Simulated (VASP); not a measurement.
Set up this calculation in VASP 6.6.1, as the native input.

```yaml
Task: single point
Functional: PBE
Potentials_or_basis: VASP PAW PBE potentials, release 64 (Nb_sv, Pd, Se)
Cutoff: 500 eV
k_mesh: 3 × 3 × 3
Occupations: gaussian, width 0.15 eV
Spin: no spin polarisation
Dipole_correction: no
Further_INCAR_settings: ALGO = Normal; EDIFF = 1e-06; NBANDS = 39
```

The structure of Nb2PdSe4 lies in POSCAR:

```
Nb2PdSe4
1.0
   -3.4252432332      3.4252432332      3.2018176064
    3.4252432332     -3.4252432332      3.2018176064
    3.4252432332      3.4252432332     -3.2018176064
Nb Pd Se
2 1 4
Direct
    0.5000000000      0.0000000000      0.5000000000
    0.0000000000      0.5000000000      0.5000000000
    0.0000000000      0.0000000000      0.0000000000
    0.9523630628      0.4523630628      0.9047261256
    0.0476369372      0.9523630628      0.5000000000
    0.4523630628      0.5476369372      0.5000000000
    0.5476369372      0.0476369372      0.0952738744
```

The cell was generated, and may not be a known phase.

These files were run (other wordings do the same):

INCAR

```
SYSTEM = Nb2PdSe4
ALGO     = Normal         ! electronic algorithm
EDIFF    = 1E-6           ! SCF threshold, eV
ENCUT    = 500            ! plane-wave cutoff, eV
GGA      = PE             ! functional
GGA_COMPAT= .False.      
ISIF     = 2              ! what is computed and relaxed
ISMEAR   = 0              ! smearing method
LASPH    = .True.         ! aspherical terms in the spheres
LCHARG   = .True.         ! write CHGCAR
LELF     = .True.         ! ELF
LREAL    = .False.        ! projectors in reciprocal space
LVHAR    = .True.       
LWAVE    = .False.        ! write WAVECAR
NBANDS   = 39             ! bands
NELM     = 120            ! most SCF steps
PREC     = Accurate       ! precision mode
SIGMA    = 0.15           ! smearing width, eV
```

KPOINTS

```
k-points
0
Gamma
  3 3 3
  0 0 0
```

Potentials or basis: VASP PAW PBE potentials, release 64 (Nb_sv, Pd, Se).

The run is started by

```bash
$ cat potpaw_PBE.64/Nb_sv/POTCAR potpaw_PBE.64/Pd/POTCAR potpaw_PBE.64/Se/POTCAR > POTCAR
$ mpirun -np 1 vasp_std > vasp.out
```

It gave:

The pressure is -0.2 GPa, the largest force is 0.036 eV/Å and the band gap on the k mesh is zero (bands 30 and 31 overlap by 0.21 eV).

Caveat: the k points lie up to 0.45 Å⁻¹ apart.

Run time: 72 s on 1 thread of Intel Xeon 8481C, on a shared host, peak memory 0.27 GiB.
